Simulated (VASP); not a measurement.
# InGaSe (P4/nmm) in VASP: a series of runs

InGaSe is run at these levels: PBE; tasks: single point.

All numbers are computed with VASP 6.6.1; they aren't measurements. Logs are shortened: lines on timing, memory, paths and dates and some standing lists are left out, and cuts for length are marked.

## Step 1: The cell of the first run

Symmetry: P4/nmm, No. 129, tetragonal system. Conventional cell: a = 4.309 Å, b = 4.309 Å, c = 7.738 Å, α = 90.00°, β = 90.00°, γ = 90.00°. In (site symmetry 4mm) has 5 Se at 2.85 to 3.05 Å and 4 Ga at 3.31 Å within 3.8 Å. Ga (site symmetry -4m2) has 4 Ga at 3.05 Å and 4 Se at 3.20 Å and 4 In at 3.31 Å within 4.0 Å. Se (site symmetry 4mm) has 5 In at 2.85 to 3.05 Å and 4 Ga at 3.20 Å within 3.8 Å.

The cell was generated, and may not be a known phase.

## Step 2: Single point, PBE

Input file INCAR:

```
SYSTEM = InGaSe
PREC = Accurate ; ENCUT = 500
EDIFF = 1E-6 ; ISMEAR = 0
SIGMA = 0.1 ; LREAL = .False.
LASPH = .True. ; NELM = 120
ALGO = Normal ; ISIF = 2
LWAVE = .False. ; LCHARG = .False.
GGA = PE ; NBANDS = 41
GGA_COMPAT = .False.
```

Input file KPOINTS:

```
Automatic mesh
0
Gamma
  4 4 2
  0 0 0
```

Input file POSCAR:

```
InGaSe
1.0
    4.3091157399      0.0000000000      0.0000000000
    0.0000000000      4.3091157399      0.0000000000
    0.0000000000      0.0000000000      7.7381574328
In Ga Se
2 2 2
Direct
    0.0000000000      0.5000000000      0.3251780219
    0.5000000000      0.0000000000      0.6748219781
    0.0000000000      0.0000000000      0.0000000000
    0.5000000000      0.5000000000      0.0000000000
    0.0000000000      0.5000000000      0.6939048074
    0.5000000000      0.0000000000      0.3060951926
```

Potentials or basis: VASP PAW PBE potentials, release 64 (In_d, Ga_d, Se).

Run with:

```
cat potpaw_PBE.64/In_d/POTCAR potpaw_PBE.64/Ga_d/POTCAR potpaw_PBE.64/Se/POTCAR > POTCAR
mpirun -np 1 vasp_std > vasp.out
```

OUTCAR:

```text
SYSTEM = InGaSe
   PREC = Accurate
   ENCUT = 500
   EDIFF = 1E-6
   ISMEAR = 0
   LREAL = .False.
   LASPH = .True.
   NELM = 120
   ISIF = 2
   GGA = PE

 ion  position               nearest neighbor table
   1  0.000  0.500  0.325-   5 2.85   6 3.05   6 3.05   6 3.05   6 3.05   3 3.31   4 3.31   4 3.31
                             3 3.31
   2  0.500  0.000  0.675-   6 2.85   5 3.05   5 3.05   5 3.05   5 3.05   3 3.31   3 3.31   4 3.31
                             4 3.31
   3  0.000  0.000  0.000-   1 3.31   2 3.31   1 3.31   2 3.31
   4  0.500  0.500  0.000-   1 3.31   2 3.31   2 3.31   1 3.31
   5  0.000  0.500  0.694-   1 2.85   2 3.05   2 3.05   2 3.05   2 3.05
   6  0.500  0.000  0.306-   2 2.85   1 3.05   1 3.05   1 3.05   1 3.05

  LATTYP: Found a simple tetragonal cell.
 ALAT       =     4.3091157399
 C/A-ratio  =     1.7957645837

  Lattice vectors:

 A1 = (   4.3091157399,   0.0000000000,   0.0000000000)
 A2 = (   0.0000000000,   4.3091157399,   0.0000000000)
 A3 = (   0.0000000000,   0.0000000000,   7.7381574328)

Analysis of symmetry for initial positions (statically):
=====================================================================
 Subroutine PRICEL returns:
 Original cell was already a primitive cell.

 Routine SETGRP: Setting up the symmetry group for a
 simple tetragonal supercell.

 Subroutine GETGRP returns: Found 16 space group operations
 (whereof  8 operations were pure point group operations)
 out of a pool of 16 trial point group operations.

The static configuration has the point symmetry D_2d.
 The point group associated with its full space group is D_4h.

Analysis of symmetry for dynamics (positions and initial velocities):
=====================================================================
 Subroutine PRICEL returns:
 Original cell was already a primitive cell.

 Routine SETGRP: Setting up the symmetry group for a
 simple tetragonal supercell.

 Subroutine GETGRP returns: Found 16 space group operations
 (whereof  8 operations were pure point group operations)
 out of a pool of 16 trial point group operations.

The dynamic configuration has the point symmetry D_2d.
 The point group associated with its full space group is D_4h.

 Subroutine INISYM returns: Found 16 space group operations
 (whereof  8 operations are pure point group operations),
 and found     1 'primitive' translations

----------------------------------------------------------------------------------------

                                     Primitive cell

  volume of cell :     143.6858

  direct lattice vectors                    reciprocal lattice vectors
     4.309115740  0.000000000  0.000000000     0.232066173  0.000000000  0.000000000
     0.000000000  4.309115740  0.000000000     0.000000000  0.232066173  0.000000000
     0.000000000  0.000000000  7.738157433     0.000000000  0.000000000  0.129229731

  length of vectors
     4.309115740  4.309115740  7.738157433     0.232066173  0.232066173  0.129229731

  position of ions in fractional coordinates (direct lattice)
     0.000000000  0.500000000  0.325178022
     0.500000000  0.000000000  0.674821978
     0.000000000  0.000000000  0.000000000
     0.500000000  0.500000000  0.000000000
     0.000000000  0.500000000  0.693904807
     0.500000000  0.000000000  0.306095193

  ion indices of the primitive-cell ions
   primitive index   ion index
                 1           1
                 2           2
                 3           3
                 4           4
                 5           5
                 6           6

----------------------------------------------------------------------------------------

 KPOINTS: Automatic mesh

Automatic generation of k-mesh.
 Grid dimensions read from file:
 generate k-points for:    4    4    2

 Generating k-lattice:

  Cartesian coordinates                     Fractional coordinates (reciprocal lattice)
     0.058016543  0.000000000  0.000000000     0.250000000  0.000000000  0.000000000
     0.000000000  0.058016543  0.000000000     0.000000000  0.250000000  0.000000000
     0.000000000  0.000000000  0.064614865     0.000000000  0.000000000  0.500000000

  Length of vectors
     0.058016543  0.058016543  0.064614865

  Shift w.r.t. Gamma in fractional coordinates (k-lattice)
     0.000000000  0.000000000  0.000000000

 Subroutine IBZKPT returns following result:
 ===========================================

 Found     12 irreducible k-points:

 Following reciprocal coordinates:
            Coordinates               Weight
  0.000000  0.000000  0.000000      1.000000
  0.250000  0.000000  0.000000      4.000000
  0.500000  0.000000  0.000000      2.000000
  0.250000  0.250000  0.000000      4.000000
  0.500000  0.250000  0.000000      4.000000
  0.500000  0.500000  0.000000      1.000000
  0.000000  0.000000  0.500000      1.000000
  0.250000  0.000000  0.500000      4.000000
  0.500000  0.000000  0.500000      2.000000
  0.250000  0.250000  0.500000      4.000000
  0.500000  0.250000  0.500000      4.000000
  0.500000  0.500000  0.500000      1.000000
   k-points           NKPTS =     12   k-points in BZ     NKDIM =     12   number of bands    NBANDS=     41
   number of dos      NEDOS =    301   number of ions     NIONS =      6
   total plane-waves  NPLWV =  57344
   dimension x,y,z NGX =    32 NGY =   32 NGZ =   56
   dimension x,y,z NGXF=    64 NGYF=   64 NGZF=  112
   ions per type =               2   2   2
   NGX,Y,Z   is equivalent  to a cutoff of  12.35, 12.35, 12.03 a.u.
   NGXF,Y,Z  is equivalent  to a cutoff of  24.69, 24.69, 24.06 a.u.
 SYSTEM =  InGaSe
   PREC   = accura    normal or accurate (medium, high low for compatibility)
   ISTART =      0    job   : 0-new  1-cont  2-samecut
   ICHARG =      2    charge: 1-file 2-atom 10-const
   ISPIN  =      1    spin polarized calculation?
   LNONCOLLINEAR =      F non collinear calculations
   LSORBIT =      F    spin-orbit coupling
   LASPH  =      T    aspherical Exc in radial PAW
   ENCUT  =  500.0 eV  36.75 Ry    6.06 a.u.   7.86  7.86 14.11*2*pi/ulx,y,z
   NELM   =    120;   NELMIN=  2; NELMDL= -5     # of ELM steps
   EDIFF  = 0.1E-05   stopping-criterion for ELM
   LREAL  =      F    real-space projection
   EDIFFG = 0.1E-04   stopping-criterion for IOM
   NSW    =      0    number of steps for IOM
   IBRION =     -1    ionic relax: 0-MD 1-quasi-New 2-CG
   NFREE  =      0    steps in history (QN), initial steepest desc. (CG)
   ISIF   =      2    stress and relaxation
   ISYM   =      2    0-nonsym 1-usesym 2-fastsym
   POTIM  = 0.5000    time-step for ionic-motion
   TEBEG  =    0.0;   TEEND  =   0.0 temperature during run
   PSTRESS=    0.0 pullay stress
   NELECT =      64.0000    total number of electrons
   NUPDOWN=      -1.0000    fix difference up-down
   EMIN   =  10.00;   EMAX   =-10.00  energy-range for DOS
   EFERMI =   0.00;   METHOD = LEGACY
   ISMEAR =     0;   SIGMA  =   0.10  broadening in eV -4-tet -1-fermi 0-gaus
   EFERMI_NEDOS =   21; number of points for ismear=-14 and -15
   IALGO  =     38    algorithm
   IMIX   =      4    mixing-type and parameters
     AMIX     =   0.40;   BMIX     =  1.00
     AMIX_MAG =   1.60;   BMIX_MAG =  1.00
  volume/ion in A,a.u.               =      23.95       161.61
  Fermi-wavevector in a.u.,A,eV,Ry     =   1.250250  2.362630 21.267608  1.563125
  Thomas-Fermi vector in A             =   2.384253
   LORBIT       =      0    0 simple, 1 ext, 2 COOP (PROOUT), +10 PAW based schemes
   GGA     = PE    functional components
   LHFCALC =     F    Hartree Fock is set to
   AEXX    =    0.0000 exact exchange contribution
   IVDW    =     0    specifies the selected vdW correction
   LEPSILON=     F    determine dielectric tensor
   LRPA    =     F    only Hartree local field effects (RPA)
 non-spin polarized calculation
 Gauss-broadening in eV      SIGMA  =   0.10
  energy-cutoff  :      500.00
  volume of cell :      143.69
 maximum number of plane-waves:      3664
 NGX is ok and might be reduce to    32
   NGX = 15   NGY = 15   NGZ = 29

 number of electron      64.0000026 magnetization

 Free energy of the ion-electron system (eV)
  ---------------------------------------------------
  ext. energy  EPLUGINS =         0.00000000
  ---------------------------------------------------
  free energy    TOTEN  =       -19.17424617 eV

  energy without entropy =      -19.16668033  energy(sigma->0) =      -19.17046325

 E-fermi :   5.7374     XC(G=0): -10.0337

 val. band max:        5.3531578985   @ k =   0.5000   0.0000   0.0000
 cond. band min:       5.7391172682   @ k =   0.2500   0.0000   0.0000
 fundamental gap:      0.3859593697
 Fermi energy:         5.7373947686

 k-point     1 :       0.0000    0.0000    0.0000
  band No.  band energies     occupation
      1      -9.7065      2.00000
      2      -9.6607      2.00000
      3      -9.6564      2.00000
      4      -9.6261      2.00000
      5      -9.6261      2.00000
      6      -9.5506      2.00000
[... 33 lines left out ...]
     40      10.4716      0.00000
     41      11.1313      0.00000

 k-point     2 :       0.2500    0.0000    0.0000
  band No.  band energies     occupation
      1      -9.6691      2.00000
      2      -9.6388      2.00000
      3      -9.6292      2.00000
      4      -9.6181      2.00000
      5      -9.6152      2.00000
      6      -9.5656      2.00000
[... 33 lines left out ...]
     40       9.6274      0.00000
     41       9.9735      0.00000

 k-point     3 :       0.5000    0.0000    0.0000
  band No.  band energies     occupation
      1      -9.6014      2.00000
      2      -9.6014      2.00000
      3      -9.5922      2.00000
      4      -9.5922      2.00000
      5      -9.5888      2.00000
      6      -9.5888      2.00000
[... 347 lines left out ...]
      2      -9.6428      2.00000
      3      -9.6352      2.00000
      4      -9.6352      2.00000
      5      -9.5566      2.00000
      6      -9.5566      2.00000
[... 33 lines left out ...]
     40      10.3684      0.00000
     41      11.5002      0.00000

 k-point    12 :       0.5000    0.5000    0.5000
  band No.  band energies     occupation
      1      -9.6643      2.00000
      2      -9.6643      2.00000
      3      -9.6589      2.00000
      4      -9.6589      2.00000
      5      -9.5501      2.00000
      6      -9.5501      2.00000
[... 33 lines left out ...]
     40      11.9018      0.00000
     41      12.0380      0.00000

------------------------ aborting loop because EDIFF is reached ----------------------------------------

  FORCE on cell =-STRESS in cart. coord.  units (eV):
  Direction    XX          YY          ZZ          XY          YZ          ZX
  --------------------------------------------------------------------------------------
  -------------------------------------------------------------------------------------
  Total        0.6294677      0.6294677      0.2748302      0.0000000      0.0000000      0.0000000
  in kB        7.0189181      7.0189181      3.0645111      0.0000000      0.0000000      0.0000000
  external PRESSURE =       5.7007824 kB  Pullay stress =       0.0000000 kB

 VOLUME and BASIS-vectors are now :
 -----------------------------------------------------------------------------
  energy-cutoff  :      500.00
  volume of cell :      143.69
      direct lattice vectors                 reciprocal lattice vectors
     4.309115740  0.000000000  0.000000000     0.232066173  0.000000000  0.000000000
     0.000000000  4.309115740  0.000000000     0.000000000  0.232066173  0.000000000
     0.000000000  0.000000000  7.738157433     0.000000000  0.000000000  0.129229731

 POSITION                                       TOTAL-FORCE (eV/Angst)
 -----------------------------------------------------------------------------------
      0.00000      2.15456      2.51628        -0.000000      0.000000     -0.064552
      2.15456      0.00000      5.22188        -0.000000      0.000000      0.064552
      0.00000      0.00000      0.00000        -0.000000      0.000000      0.000000
      2.15456      2.15456      0.00000        -0.000000     -0.000000      0.000000
      0.00000      2.15456      5.36954         0.000000      0.000000     -0.328310
      2.15456      0.00000      2.36861        -0.000000      0.000000      0.328310
 -----------------------------------------------------------------------------------
    total drift:                                0.000000     -0.000000     -0.000000

  FREE ENERGIE OF THE ION-ELECTRON SYSTEM (eV)
  ---------------------------------------------------
  free  energy   TOTEN  =       -19.1742461663 eV

  energy  without entropy=      -19.1666803349  energy(sigma->0) =      -19.17046325
```

Wall time 62 s (1 thread of Intel Xeon (Emerald Rapids), shared host); peak memory 0.26 GiB.

What came out:

| Property | Result |
| --- | --- |
| Free energy | -19.1742 eV |
| Pressure | 0.6 GPa |
| Largest force | 0.328 eV/Å |
| Band gap on the k mesh | zero (bands 32 and 33 overlap by 1.84 eV) |

Forces in eV/Å, atoms in the order of the input:
```
In   0.000  0.000 -0.065
In   0.000  0.000  0.065
Ga   0.000  0.000  0.000
Ga   0.000  0.000  0.000
Se   0.000  0.000 -0.328
Se   0.000  0.000  0.328
```

Caveat: the k points lie up to 0.41 Å⁻¹ apart, too coarse for converged energies and pressures of a metal; spin-orbit coupling is left out, which moves the levels of the heavy elements.

(Continued in part 2 of 2.)

The gap in the log of VASP goes by the Fermi energy; the results here count the filled bands.